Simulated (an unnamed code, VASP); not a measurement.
**Two plane-wave programs on SiC3**

```xyz
4
Lattice="2.6667 0.0000 0.0000 0.0000 2.6667 0.0000 0.0000 0.0000 7.5426" Properties=species:S:1:pos:R:3 pbc="T T T"
Si    0.0000    0.0000    0.0000
C     1.3334    1.3334    1.8857
C     0.0000    0.0000    3.7713
C     1.3334    1.3334    5.6570
```

Alike in both runs: task relaxation of cell and atoms; functional PBE; k mesh 6 × 6 × 2; occupations gaussian, width 0.1 eV; no spin polarisation.

```csv
,VASP,unnamed code
version,VASP 6.6.1,unnamed code
potentials or method,"VASP PAW PBE potentials, release 64 (Si, C_h)","scalar-relativistic, plane waves, PAW"
plane-wave cutoff (eV),1300,420
valence electrons in the cell,16,16
```

|  | VASP | unnamed code | unnamed code less VASP |
| --- | --- | --- | --- |
| gap on the k mesh at the Fermi level, each at its own relaxed structure (eV) | none | none | - |
| relaxed volume (Å³/atom) | 9.66 | 9.93 | +0.268 |
| relaxed length of the cell vector where the two differ most in proportion (Å) | 3.978 | 3.389 | -0.5887 |

A gap of «none» marks a metal or a gap that the smearing closes. One of these differences is far larger than is usual between the two programs; its cause wasn't traced.

The k mesh is coarse, so the values compare programs but aren't converged. Noted on VASP's run: the volume moved by over 15 %.

Cost of the runs:

- unnamed code: 30 s of wall time on 1 thread of an Intel Xeon at 2.7 GHz, started by `dft run input.yaml --threads 1 --pin off --max-ram 2560MiB --backend cpu --events-out ev --progress --plain --runs-dir out`.

Each time is that of a single run on a shared host, so it is rough. The unnamed code's time covers its whole relaxation, of 27 steps. The unnamed code was a development build.
